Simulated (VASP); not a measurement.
# TiCo (Pm-3m) in VASP: notebook

Runs on TiCo. Level: PBE. Tasks: single point, relaxation of cell and atoms.

Program: VASP 6.6.1. These are calculated values, not measurements. Logs are shortened: lines on timing, memory, paths and dates and some standing lists are left out, and cuts for length are marked.

## Step 1: The cell of the first run

Symmetry: Pm-3m, No. 221, cubic system. The conventional cell has a = 3.048 Å, b = 3.048 Å, c = 3.048 Å, α = 90.00°, β = 90.00°, γ = 90.00°. Ti (site symmetry m-3m) has 8 Co at 2.64 Å and 6 Ti at 3.05 Å within 3.5 Å. Within 3.5 Å of Co (site symmetry m-3m) lie 8 Ti at 2.64 Å and 6 Co at 3.05 Å.

## Step 2: Single point, PBE, collinear spin, ferromagnetic start

The input, INCAR:

```
SYSTEM = TiCo
ALGO = Normal ; EDIFF = 1E-6
ENCUT = 600 ; GGA = PE
GGA_COMPAT = .False. ; ISIF = 2
ISMEAR = 0 ; ISPIN = 2
LASPH = .True. ; LCHARG = .False.
LMAXMIX = 4 ; LORBIT = 11
LREAL = .False. ; LWAVE = .False.
MAGMOM = 0 3 ; NBANDS = 22
NELM = 200 ; PREC = Accurate
SIGMA = 0.1
```

The input, KPOINTS:

```
k-points
0
Gamma
  6 6 6
  0 0 0
```

The input, POSCAR:

```
TiCo
1.0
    3.0483036132      0.0000000000      0.0000000000
    0.0000000000      3.0483036132      0.0000000000
    0.0000000000      0.0000000000      3.0483036132
Ti Co
1 1
Direct
    0.5000000000      0.5000000000      0.5000000000
    0.0000000000      0.0000000000      0.0000000000
```

Potentials or basis: VASP PAW PBE potentials, release 64 (Ti_sv, Co).

Run with:

```console
cat potpaw_PBE.64/Ti_sv/POTCAR potpaw_PBE.64/Co/POTCAR > POTCAR
mpirun -np 1 vasp_std > vasp.out
```

OUTCAR:

```text
SYSTEM = TiCo
   EDIFF = 1E-6
   ENCUT = 600
   GGA = PE
   ISIF = 2
   ISMEAR = 0
   ISPIN = 2
   LASPH = .True.
   LORBIT = 11
   LREAL = .False.
   NELM = 200
   PREC = Accurate

 ion  position               nearest neighbor table
   1  0.500  0.500  0.500-   2 2.64   2 2.64   2 2.64   2 2.64   2 2.64   2 2.64   2 2.64   2 2.64

   2  0.000  0.000  0.000-   1 2.64   1 2.64   1 2.64   1 2.64   1 2.64   1 2.64   1 2.64   1 2.64

  LATTYP: Found a simple cubic cell.
 ALAT       =     3.0483036132

  Lattice vectors:

 A1 = (   3.0483036132,   0.0000000000,   0.0000000000)
 A2 = (   0.0000000000,   3.0483036132,   0.0000000000)
 A3 = (   0.0000000000,   0.0000000000,   3.0483036132)

Analysis of symmetry for initial positions (statically):
=====================================================================
 Subroutine PRICEL returns:
 Original cell was already a primitive cell.

 Routine SETGRP: Setting up the symmetry group for a
 simple cubic supercell.

 Subroutine GETGRP returns: Found 48 space group operations
 (whereof 48 operations were pure point group operations)
 out of a pool of 48 trial point group operations.

The static configuration has the point symmetry O_h .

Analysis of symmetry for dynamics (positions and initial velocities):
=====================================================================
 Subroutine PRICEL returns:
 Original cell was already a primitive cell.

 Routine SETGRP: Setting up the symmetry group for a
 simple cubic supercell.

 Subroutine GETGRP returns: Found 48 space group operations
 (whereof 48 operations were pure point group operations)
 out of a pool of 48 trial point group operations.

The dynamic configuration has the point symmetry O_h .

Analysis of structural, dynamic, and magnetic symmetry:
=====================================================================
 Subroutine PRICEL returns:
 Original cell was already a primitive cell.

 Routine SETGRP: Setting up the symmetry group for a
 simple cubic supercell.

 Subroutine GETGRP returns: Found 48 space group operations
 (whereof 48 operations were pure point group operations)
 out of a pool of 48 trial point group operations.

The overall configuration has the point symmetry O_h .

 Subroutine INISYM returns: Found 48 space group operations
 (whereof 48 operations are pure point group operations),
 and found     1 'primitive' translations

[... 109 lines left out ...]
     AMIX_MAG =   1.60;   BMIX_MAG =  1.00
  volume/ion in A,a.u.               =      14.16        95.57
  Fermi-wavevector in a.u.,A,eV,Ry     =   1.481687  2.799982 29.870168  2.195395
  Thomas-Fermi vector in A             =   2.595566
   LORBIT       =     11    0 simple, 1 ext, 2 COOP (PROOUT), +10 PAW based schemes
   GGA     = PE    functional components
   LHFCALC =     F    Hartree Fock is set to
   AEXX    =    0.0000 exact exchange contribution
   IVDW    =     0    specifies the selected vdW correction
   LEPSILON=     F    determine dielectric tensor
   LRPA    =     F    only Hartree local field effects (RPA)
 spin polarized calculation
 Gauss-broadening in eV      SIGMA  =   0.10
  energy-cutoff  :      600.00
  volume of cell :       28.33
 maximum number of plane-waves:       968
   NGX = 13   NGY = 13   NGZ = 13

 number of electron      21.0000013 magnetization       0.8642387

 Free energy of the ion-electron system (eV)
  ---------------------------------------------------
  ext. energy  EPLUGINS =         0.00000000
  ---------------------------------------------------
  free energy    TOTEN  =       -15.60298418 eV

  energy without entropy =      -15.58710145  energy(sigma->0) =      -15.59504281

 E-fermi :   9.1785     XC(G=0): -12.2478

 val. band max:        9.1375054103   @ k =   0.5000   0.1667   0.0000
 cond. band min:       9.2299293429   @ k =   0.5000   0.5000   0.0000
 fundamental gap:      0.0924239326
 Fermi energy:         9.1785483386

 spin component 1

 k-point     1 :       0.0000    0.0000    0.0000
  band No.  band energies     occupation
      1     -48.0541      1.00000
      2     -24.1633      1.00000
      3     -24.1633      1.00000
      4     -24.1633      1.00000
      5       1.7391      1.00000
      6       5.2288      1.00000
[... 489 lines left out ...]
     21      18.3551      0.00000
     22      21.9193      0.00000
 Fermi energy:         9.1785483386

 spin component 2

 k-point     1 :       0.0000    0.0000    0.0000
  band No.  band energies     occupation
      1     -48.1214      1.00000
      2     -24.2319      1.00000
      3     -24.2319      1.00000
      4     -24.2319      1.00000
      5       1.6916      1.00000
      6       5.9632      1.00000
[... 489 lines left out ...]
     21      18.3941      0.00000
     22      21.7962      0.00000

------------------------ aborting loop because EDIFF is reached ----------------------------------------

  FORCE on cell =-STRESS in cart. coord.  units (eV):
  Direction    XX          YY          ZZ          XY          YZ          ZX
  --------------------------------------------------------------------------------------
  -------------------------------------------------------------------------------------
  Total       -1.6738830     -1.6738830     -1.6738830      0.0000000      0.0000000     -0.0000000
  in kB      -94.6806041    -94.6806041    -94.6806041      0.0000000      0.0000000     -0.0000000
  external PRESSURE =     -94.6806041 kB  Pullay stress =       0.0000000 kB

 VOLUME and BASIS-vectors are now :
 -----------------------------------------------------------------------------
  energy-cutoff  :      600.00
  volume of cell :       28.33
      direct lattice vectors                 reciprocal lattice vectors
     3.048303613  0.000000000  0.000000000     0.328051312  0.000000000  0.000000000
     0.000000000  3.048303613  0.000000000     0.000000000  0.328051312  0.000000000
     0.000000000  0.000000000  3.048303613     0.000000000  0.000000000  0.328051312

 POSITION                                       TOTAL-FORCE (eV/Angst)
 -----------------------------------------------------------------------------------
      1.52415      1.52415      1.52415         0.000000      0.000000      0.000000
      0.00000      0.00000      0.00000         0.000000      0.000000      0.000000
 -----------------------------------------------------------------------------------
    total drift:                                0.000000      0.000000     -0.000000

  FREE ENERGIE OF THE ION-ELECTRON SYSTEM (eV)
  ---------------------------------------------------
  free  energy   TOTEN  =       -15.6029841767 eV

  energy  without entropy=      -15.5871014481  energy(sigma->0) =      -15.59504281

 total charge

# of ion       s       p       d       tot
------------------------------------------
    1        2.234   6.159   1.814  10.206
    2        0.501   0.425   7.261   8.187
--------------------------------------------------
tot          2.735   6.584   9.074  18.393

 magnetization (x)

# of ion       s       p       d       tot
------------------------------------------
    1       -0.003  -0.017  -0.072  -0.092
    2        0.029  -0.010   1.022   1.040
--------------------------------------------------
tot          0.026  -0.027   0.950   0.948
```

OSZICAR:

```text
N       E                     dE             d eps       ncg     rms          rms(c)
DAV:   1     0.190225766336E+03    0.19023E+03   -0.10693E+04  1808   0.133E+03
DAV:   2    -0.914083829604E+00   -0.19114E+03   -0.18247E+03  1802   0.327E+02
DAV:   3    -0.169227873386E+02   -0.16009E+02   -0.15553E+02  2740   0.891E+01
[... 24 lines left out ...]
DAV:  28    -0.156029834465E+02   -0.75203E-04   -0.47505E-04  2080   0.205E-01    0.415E-02
DAV:  29    -0.156029634264E+02    0.20020E-04   -0.17061E-04  2090   0.130E-01    0.318E-02
DAV:  30    -0.156029662707E+02   -0.28443E-05   -0.22143E-06  1542   0.118E-02    0.294E-02
DAV:  31    -0.156029826059E+02   -0.16335E-04   -0.41351E-05  2118   0.592E-02    0.112E-02
DAV:  32    -0.156029834710E+02   -0.86507E-06   -0.25365E-05  2586   0.414E-02    0.958E-03
DAV:  33    -0.156029841767E+02   -0.70567E-06   -0.29469E-06  1354   0.170E-02
   1 F= -.15602984E+02 E0= -.15595043E+02  d E =-.158827E-01  mag=     0.8651
```

Run time: 67 s. Hardware: 1 thread of Oxide Virtual Turin-like, shared host; peak memory 0.13 GiB.

Results:

| Item | Value |
| --- | --- |
| Free energy | -15.6030 eV |
| Pressure | -9.5 GPa |
| Net moment | 0.86 μB per cell |
| Site moments | Ti -0.09; Co +1.04 μB |
| Valence electrons inside the program's atomic spheres | Ti 10.21; Co 8.19 |

Levels at points of the mesh, in eV from the Fermi level:
Spin up:
| k point | band 9 | band 10 | band 11 | band 12 | band 13 | band 14 |
| --- | --- | --- | --- | --- | --- | --- |
| (0.00, 0.00, 0.00) | -1.85 | -1.85 | 0.41 | 0.41 | 2.45 | 2.45 |
| (0.50, 0.00, 0.00) | -1.97 | -1.54 | -0.79 | -0.57 | 0.64 | 0.64 |
| (0.50, 0.50, 0.00) | -1.61 | -0.88 | 0.54 | 0.54 | 1.00 | 2.23 |
| (0.50, 0.50, 0.50) | -1.91 | -1.91 | -1.59 | -1.59 | 2.97 | 2.97 |
Spin down:
```csv
k point,band 7,band 8,band 9,band 10,band 11,band 12,band 13,band 14
"(0.00, 0.00, 0.00)",-3.22,-1.24,-1.24,-1.24,0.96,0.96,2.51,2.51
"(0.50, 0.00, 0.00)",-1.64,-1.32,-1.32,-0.84,-0.76,0.55,0.60,0.60
"(0.50, 0.50, 0.00)",-2.13,-2.13,0.05,0.29,0.47,0.47,1.13,2.39
"(0.50, 0.50, 0.50)",-2.20,-1.95,-1.95,-1.95,0.08,0.08,2.84,2.84
```

Caveat: the cell stands under tension.

## Step 3: Single point, PBE, collinear spin, ferromagnetic start

This run uses another cell than the first one, of 13.30 Å³/atom.

The input, INCAR:

```
SYSTEM = TiCo
PREC = Accurate
ENCUT = 600
EDIFF = 1E-6
ISMEAR = 0
SIGMA = 0.1
LREAL = .False.
LASPH = .True.
NELM = 200
ALGO = Normal
ISIF = 2
LWAVE = .False.
LCHARG = .False.
ISPIN = 2
MAGMOM = 0 0.57
LORBIT = 11
LMAXMIX = 4
GGA = PE
NBANDS = 22
GGA_COMPAT = .False.
```

The input, KPOINTS:

```
regular mesh
0
Gamma
  14 14 14
  0 0 0
```

The input, POSCAR:

```
TiCo
1.0
    2.9854746195      0.0000000000      0.0000000000
    0.0000000000      2.9854746195      0.0000000000
    0.0000000000      0.0000000000      2.9854746195
Ti Co
1 1
Direct
    0.5000000000      0.5000000000      0.5000000000
    0.0000000000      0.0000000000      0.0000000000
```

Potentials or basis: VASP PAW PBE potentials, release 64 (Ti_sv, Co).

Run with:

```console
cat potpaw_PBE.64/Ti_sv/POTCAR potpaw_PBE.64/Co/POTCAR > POTCAR
mpirun -np 1 vasp_std > vasp.out
```

Run time: 3.1 min. Hardware: 1 thread of Oxide Virtual Turin-like, shared host; peak memory 0.22 GiB.

It converged, with:

```
Free energy                                           : -15.6783 eV
Pressure                                              : -0.5 GPa
Net moment                                            : 0.88 μB per cell
Site moments                                          : Ti -0.03; Co +0.95 μB
Valence electrons inside the program's atomic spheres : Ti 10.29; Co 8.29
```

Levels at points of the mesh, in eV from the Fermi level:
Spin up:
```csv
k point,band 7,band 8,band 9,band 10,band 11,band 12,band 13,band 14,band 15,band 16
"(0.00, 0.00, 0.00)",-4.18,-1.88,-1.88,-1.88,0.48,0.48,2.68,2.68,2.68,8.93
"(0.50, 0.00, 0.00)",-3.11,-1.99,-1.99,-1.52,-0.68,-0.62,0.67,0.67,2.24,3.90
"(0.50, 0.50, 0.00)",-2.73,-2.73,-1.52,-0.79,0.64,0.64,1.11,2.45,2.45,3.13
"(0.50, 0.50, 0.50)",-2.80,-2.07,-2.07,-2.07,-1.49,-1.49,3.21,3.21,6.92,8.31
```
Spin down:
```tsv
k point	band 6	band 7	band 8	band 9	band 10	band 11	band 12	band 13	band 14	band 15
(0.00, 0.00, 0.00)	-3.50	-3.50	-1.32	-1.32	-1.32	1.05	1.05	2.78	2.78	2.78
(0.50, 0.00, 0.00)	-3.80	-1.85	-1.39	-1.39	-0.88	-0.79	0.61	0.68	0.68	2.26
(0.50, 0.50, 0.00)	-3.68	-2.28	-2.28	0.02	0.31	0.61	0.61	1.27	2.64	2.64
(0.50, 0.50, 0.50)	-2.31	-2.31	-2.07	-2.07	-2.07	0.05	0.05	3.14	3.14	7.22
```

## Step 4: Relaxation of cell and atoms, PBE, collinear spin, ferromagnetic start

This run uses another cell than the first one, of 13.14 Å³/atom.

The input, INCAR:

```
PREC = Accurate
ENCUT = 600
EDIFF = 1E-7
ISMEAR = 0
SIGMA = 0.1
LREAL = False
LASPH = True
NELM = 200
ALGO = Normal
ISIF = 3
LWAVE = False
LCHARG = False
ISPIN = 2
MAGMOM = 0 0.57
LORBIT = 11
LMAXMIX = 4
GGA = PE
IBRION = 2
NSW = 80
EDIFFG = -0.01
GGA_COMPAT = False
NELMIN = 4
```

The input, KPOINTS:

```
Automatic mesh
0
Gamma
  14 14 14
```

The input, POSCAR:

```
TiCo
1.0
    2.9734007938      0.0000000000      0.0000000000
    0.0000000000      2.9734007938      0.0000000000
    0.0000000000      0.0000000000      2.9734007938
Ti Co
1 1
Direct
    0.5000000000      0.5000000000      0.5000000000
    0.0000000000      0.0000000000      0.0000000000
```

Potentials or basis: VASP PAW PBE potentials, release 64 (Ti_sv, Co).

Run with:

```console
cat potpaw_PBE.64/Ti_sv/POTCAR potpaw_PBE.64/Co/POTCAR > POTCAR
mpirun -np 1 vasp_std > vasp.out
```

OUTCAR:

```text
PREC = Accurate
   ENCUT = 600
   EDIFF = 1E-7
   ISMEAR = 0
   LREAL = False
   LASPH = True
   NELM = 200
   ISIF = 3
   ISPIN = 2
   LORBIT = 11
   GGA = PE
   IBRION = 2
   NSW = 80
   EDIFFG = -0.01
   NELMIN = 4

 ion  position               nearest neighbor table
   1  0.500  0.500  0.500-   2 2.58   2 2.58   2 2.58   2 2.58   2 2.58   2 2.58   2 2.58   2 2.58

   2  0.000  0.000  0.000-   1 2.58   1 2.58   1 2.58   1 2.58   1 2.58   1 2.58   1 2.58   1 2.58

  LATTYP: Found a simple cubic cell.
 ALAT       =     2.9734007938

  Lattice vectors:

 A1 = (   2.9734007938,   0.0000000000,   0.0000000000)
 A2 = (   0.0000000000,   2.9734007938,   0.0000000000)
 A3 = (   0.0000000000,   0.0000000000,   2.9734007938)

Analysis of symmetry for initial positions (statically):
=====================================================================
 Subroutine PRICEL returns:
 Original cell was already a primitive cell.
[... 1096 lines left out ...]

  energy without entropy =      -15.66827001  energy(sigma->0) =      -15.67327009

 E-fermi :   9.9751     XC(G=0): -12.5964

 val. band max:        9.9747485479   @ k =   0.4286   0.1429   0.0714
 cond. band min:       9.9772954425   @ k =   0.3571   0.3571   0.0714
 fundamental gap:      0.0025468946
 Fermi energy:         9.9751293175

 spin component 1

 k-point     1 :       0.0000    0.0000    0.0000
  band No.  band energies     occupation
      1     -47.1586      1.00000
      2     -23.2506      1.00000
      3     -23.2506      1.00000
      4     -23.2506      1.00000
      5       2.2784      1.00000
      6       5.7804      1.00000
      7       5.7804      1.00000
      8       8.0940      1.00000
      9       8.0940      1.00000
     10       8.0940      1.00000
     11      10.4590      0.00000
     12      10.4590      0.00000
[... 834 lines left out ...]
  FREE ENERGIE OF THE ION-ELECTRON SYSTEM (eV)
  ---------------------------------------------------
  free  energy   TOTEN  =       -15.6782701761 eV

  energy  without entropy=      -15.6682700084  energy(sigma->0) =      -15.67327009

 reached required accuracy - stopping structural energy minimisation

 total charge

# of ion       s       p       d       tot
------------------------------------------
    1        2.248   6.181   1.863  10.292
    2        0.527   0.463   7.303   8.294
--------------------------------------------------
tot          2.776   6.644   9.166  18.586

 magnetization (x)

# of ion       s       p       d       tot
------------------------------------------
    1       -0.002  -0.013  -0.013  -0.028
    2        0.029  -0.004   0.923   0.947
--------------------------------------------------
tot          0.026  -0.017   0.910   0.919
```

CONTCAR:

```text
TiCo
   1.00000000000000
     2.9820484067551001   -0.0000000000000000    0.0000000000000000
     0.0000000000000000    2.9820484067551001    0.0000000000000000
    -0.0000000000000000   -0.0000000000000000    2.9820484067551001
  Ti              Co
     1     1
Direct
     0.5000000000000000    0.5000000000000000    0.5000000000000000
     0.0000000000000000    0.0000000000000000    0.0000000000000000

  0.00000000E+00  0.00000000E+00  0.00000000E+00
  0.00000000E+00  0.00000000E+00  0.00000000E+00
```

It took 5.1 min on 1 thread of Oxide Virtual Turin-like, shared host; peak memory 0.19 GiB.

What came out:

- Free energy: -15.6783 eV
- Relaxed volume: 13.26 Å³/atom
- Relaxed cell: a = 2.982 Å, b = 2.982 Å, c = 2.982 Å, α = 90.00°, β = 90.00°, γ = 90.00°
- Space group after relaxing (to 0.1 Å): Pm-3m (No. 221)
- Energy gained by relaxing: 0.5 meV/atom
- Ionic steps: 3
- Pressure after relaxing: 0.0 GPa
- Net moment: 0.87 μB per cell
- Site moments: Ti -0.03; Co +0.95 μB
- Valence electrons inside the program's atomic spheres: Ti 10.29; Co 8.29

The path:
```
step  energy change (eV)  largest force (eV/Å)  pressure (GPa)  volume (Å³)
   1              0.0000                0.0000            1.43        26.29
   2             -0.0001                0.0000           -1.28        26.74
   3             -0.0010                0.0000            0.00        26.52
```

Final structure:
```
Ti Co
1.0
     2.98205    0.00000    0.00000
     0.00000    2.98205    0.00000
     0.00000    0.00000    2.98205
Ti Co
1 1
Direct
  0.50000 0.50000 0.50000
  0.00000 0.00000 0.00000
```

## Step 5: Summary

```tsv
task	cell	k mesh	gap on the mesh (eV)	pressure (GPa)	moment (μB)
single point	a = 3.048 Å, 2 atoms	6 × 6 × 6	none	-9.5	0.86
single point	a = 2.985 Å, 2 atoms	14 × 14 × 14	none	-0.5	0.88
relaxation of cell and atoms	relaxed from a = 2.973 Å, 2 atoms	14 × 14 × 14	none	0.0	0.87
```

Alike in all rows: level PBE; potentials or basis VASP PAW PBE potentials, release 64 (Ti_sv, Co); spin collinear, ferromagnetic start; cutoff (eV) 600; smearing gaussian 0.1 eV.

Caveats: the cell stands under tension (at least some runs).

Absolute energies hang on the potentials; compare differences alone.

The gap in the log of VASP goes by the Fermi energy; the results here count the filled bands.